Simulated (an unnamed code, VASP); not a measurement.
**Mg3CdTe4 in VASP and in the unnamed code**

Contents of INCAR:

```
SYSTEM = Mg3CdTe4
  PREC = Accurate
  ENCUT = 600
  EDIFF = 1E-6
  ISMEAR = 0
  SIGMA = 0.1
  LREAL = .False.
  LASPH = .True.
  NELM = 100
  ALGO = Normal
  ISIF = 3
  LWAVE = .False.
  LCHARG = .False.
  GGA = PE
  IBRION = 2
  NSW = 90
  EDIFFG = -0.04
```

File KPOINTS:

```
Automatic mesh
0
Gamma
  4 4 4
  0 0 0
```

Contents of POSCAR:

```
Mg3CdTe4
1.0
    5.9745349200      0.0000000000      0.0000000000
    0.0000000000      5.9745349200      0.0000000000
    0.0000000000      0.0000000000      5.9745349200
Mg Cd Te
3 1 4
Direct
    0.0000000000      0.0000000000      0.5000000000
    0.0000000000      0.5000000000      0.0000000000
    0.5000000000      0.0000000000      0.0000000000
    0.5000000000      0.5000000000      0.5000000000
    0.7500000000      0.7500000000      0.7500000000
    0.7500000000      0.2500000000      0.2500000000
    0.2500000000      0.7500000000      0.2500000000
    0.2500000000      0.2500000000      0.7500000000
```

Input for the unnamed code:

```yaml
crystal:
  lattice:
    - [5.97453492, 0.0, 0.0]
    - [0.0, 5.97453492, 0.0]
    - [0.0, 0.0, 5.97453492]
  atoms:
    - { symbol: Mg, position: [0.0, 0.0, 0.5] }
    - { symbol: Mg, position: [0.0, 0.5, 0.0] }
    - { symbol: Mg, position: [0.5, 0.0, 0.0] }
    - { symbol: Cd, position: [0.5, 0.5, 0.5] }
    - { symbol: Te, position: [0.75, 0.75, 0.75] }
    - { symbol: Te, position: [0.75, 0.25, 0.25] }
    - { symbol: Te, position: [0.25, 0.75, 0.25] }
    - { symbol: Te, position: [0.25, 0.25, 0.75] }
basis:
  ecutwfc: 420
kpoints:
  mp_grid: { grid: [4, 4, 4] }
hamiltonian:
  xc: pbe
scf:
  occupations: { method: gaussian, width: 0.1 }
  lower_state_search: "off"
output:
  forces: true
  stress: true
  eigenvalues: true
relax:
  adjacent_minimum: "off"
  f_tol: 0.04
  max_steps: 70
  cell: { stress_tol: 0.4 }
```

Alike in both runs: task relaxation of cell and atoms; functional PBE; k mesh 4 × 4 × 4; occupations gaussian, width 0.1 eV; no spin polarisation.

|  | VASP | unnamed code |
| --- | --- | --- |
| version | VASP 6.6.1 | unnamed code |
| potentials or method | VASP PAW PBE potentials, release 64 (Mg, Cd, Te), cutoff 600 eV | scalar-relativistic, plane waves, PAW |
| valence electrons in the cell | 42 | 114 |

The unnamed code gave:

- gap on the k mesh at the Fermi level, each at its own relaxed structure (eV): 1.81
- relaxed volume (Å³/atom): 34.58
- relaxed length of the cell vector where the two differ most in proportion (Å): 6.516

Problem. What did VASP give for the same quantities?

Solution. gap on the k mesh at the Fermi level, each at its own relaxed structure (eV): 1.77; relaxed volume (Å³/atom): 34.94; relaxed length of the cell vector where the two differ most in proportion (Å): 6.539.

VASP's potentials hold 42 valence electrons a cell and the unnamed code's 114, so a difference there can come from the potentials and not from the codes.

Neither program's run includes spin-orbit coupling. Noted on VASP's run: the volume moved by over 15 %.

Run times:

|  | VASP | unnamed code |
| --- | --- | --- |
| wall time | not given | 144 s |
| run on | 1 core | 1 thread |
| processor | Intel Xeon 6975P-C (Granite Rapids) | Intel Xeon at 2.5 GHz (Skylake/Cascade Lake) |
| launch command | `mpirun -np 1 vasp_std > vasp.out` | `dft run input.yaml --threads 1 --pin off --max-ram 2560MiB --backend cpu --events-out ev --progress --plain --runs-dir out` |

Each run was timed once on a shared host, so it is rough. The unnamed code's time covers its whole relaxation, of 5 steps. The unnamed code was a development build.
